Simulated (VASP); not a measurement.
Here is a VASP 6.6.1 calculation.

Contents of INCAR:

```
ALGO = Normal
EDIFF = 1E-6
ENCUT = 520
GGA = PS
ISIF = 2
ISMEAR = 0
LASPH = T
LCHARG = T
LELF = T
LREAL = F
LVHAR = T
LWAVE = F
NBANDS = 36
NELM = 80
PREC = Accurate
SIGMA = 0.15
```

The input KPOINTS:

```
k-points
0
Gamma
  12 12 8
```

The input POSCAR:

```
Ge
1.0
    3.9489349877      0.0000000000      0.0000000000
   -1.9744674938      3.4198780172      0.0000000000
    0.0000000000      0.0000000000      5.9993688303
Ge
4
Direct
    0.0000000000      0.0000000000      0.0711500000
    0.0000000000      0.0000000000      0.5711500000
    0.3333333333      0.6666666667      0.8211500000
    0.6666666667      0.3333333333      0.3211500000
```

Potentials or basis: VASP PAW PBE potentials, release 64 (Ge_d).

Run with:

```sh
$ cat potpaw_PBE.64/Ge_d/POTCAR > POTCAR
$ mpirun -np 1 vasp_std > vasp.out
```

Question: Predict the band gap on the k mesh.

Answer: Zero (bands 28 and 29 overlap by 4.12 eV).

Question: Predict the pressure.

Answer: -1.4 GPa.

Stress tensor (GPa, compression positive):
```
-2.36  0.00  0.00
 0.00 -2.36  0.00
 0.00  0.00  0.50
```

Caveat: the cell differs from its parent crystal (strain +0.040 along x and y, -0.040 along z); the PAW data sets were made with another functional, which shifts forces and pressure a little.

Cost: the PBEsol single point behind this (4 atoms in its input) needed 2.3 min (wall time) on one MPI rank of Intel Xeon 6975P-C (Granite Rapids). The host was shared, so the time is rough.
